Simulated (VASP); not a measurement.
Write the native input for VASP 6.6.1 that does the following.

| Item | Value |
| --- | --- |
| Task | single point |
| Functional | PBEsol |
| Potentials or basis | VASP PAW PBE potentials, release 64 (Na_pv, B, H) |
| Cutoff | 420 eV |
| k mesh | 1 × 2 × 2 |
| Occupations | fermi-dirac, width 0.05 eV |
| Spin | no spin polarisation |
| Dipole correction | no |
| Further INCAR settings | ALGO = Normal; EDIFF = 1e-06; NBANDS = 42 |

The structure of Na3B4H16 (a cell with a defect) lies in POSCAR:

```
Na3B4H16
1.0
    9.7297950000      0.0000000000      0.0000000000
    0.0000000000      4.7795200000      0.0000000000
    0.0000000000      0.0000000000      6.5659040000
Na B H
3 4 16
Direct
    0.3899465508      0.5746392943      0.5679187512
    0.1182142070      0.1894123259     -0.0000761510
    0.7933980110      0.7229805503      0.6018668564
    0.3292052916      0.1156810726      0.3438064279
    0.7921441305      0.5065362212      0.2082119994
    0.6062923217      1.0525324719      0.7627434090
   -0.0156221174      0.8098930437      0.8810972564
    0.3649717183      0.3484031869      0.3002176090
    0.8865962746      0.2603399505      0.2330981385
    0.7077435856      1.1484626071      0.8605364928
    0.0995293323      0.8616555637      0.7558441305
    0.5838560833      0.8858420929      0.9295140471
   -0.0836708276      1.0547084226      0.9729353338
    0.2149582802      0.0642323915      0.3036444030
    0.6224386023      0.4509867100      0.0538844308
    0.3984153829     -0.0525366564      0.2564003373
    0.7437052888      0.5456196438      0.3618237489
    0.5375858381      1.2371953669      0.7208146814
   -0.1147917299      0.7495104111      0.8248978359
    0.3898334960      0.0832301152      0.5160751665
    0.6994289191      0.4729763658      1.0083303076
    0.6596850191      0.9353449719      0.5697463746
   -0.0384900196      0.6330761248      0.0436649698
```

One way to write it, as run:

INCAR

```
SYSTEM = Na3B4H16
PREC     = Accurate       ! precision mode
ENCUT    = 420            ! plane-wave cutoff, eV
EDIFF    = 1E-6           ! SCF threshold, eV
ISMEAR   = -1             ! smearing method
SIGMA    = 0.05           ! smearing width, eV
LREAL    = .FALSE.        ! projectors in reciprocal space
LASPH    = .TRUE.         ! aspherical terms in the spheres
NELM     = 120            ! most SCF steps
ALGO     = Normal         ! electronic algorithm
ISIF     = 2              ! what is computed and relaxed
LWAVE    = .FALSE.        ! write WAVECAR
LCHARG   = .TRUE.         ! write CHGCAR
GGA      = PS             ! functional
LELF     = .TRUE.         ! ELF
LVHAR    = .TRUE.       
NBANDS   = 42             ! bands
GGA_COMPAT= .FALSE.
```

KPOINTS

```
regular mesh
0
G
  1 2 2
  0 0 0
```

Potentials or basis: VASP PAW PBE potentials, release 64 (Na_pv, B, H).

Command:

```sh
$ cat potpaw_PBE.64/Na_pv/POTCAR potpaw_PBE.64/B/POTCAR potpaw_PBE.64/H/POTCAR > POTCAR
$ mpirun -np 1 vasp_std > vasp.out
```

It gave:

```
Pressure               : -1.0 GPa
Largest force          : 4.424 eV/Å
Band gap on the k mesh : zero (an odd number of electrons rules out a gap without spin polarisation)
```

Caveat: the k points lie up to 0.66 Å⁻¹ apart, too coarse for converged energies and pressures of a metal; the atoms stand as in a frame of molecular dynamics; the PAW data sets were made with another functional, which shifts forces and pressure a little; an odd number of electrons without spin polarisation forces a metal; a magnetic or distorted state may lie lower.

It took 47 s on 1 thread of Intel Xeon 8481C, with other jobs on the host, peak memory 0.32 GiB.
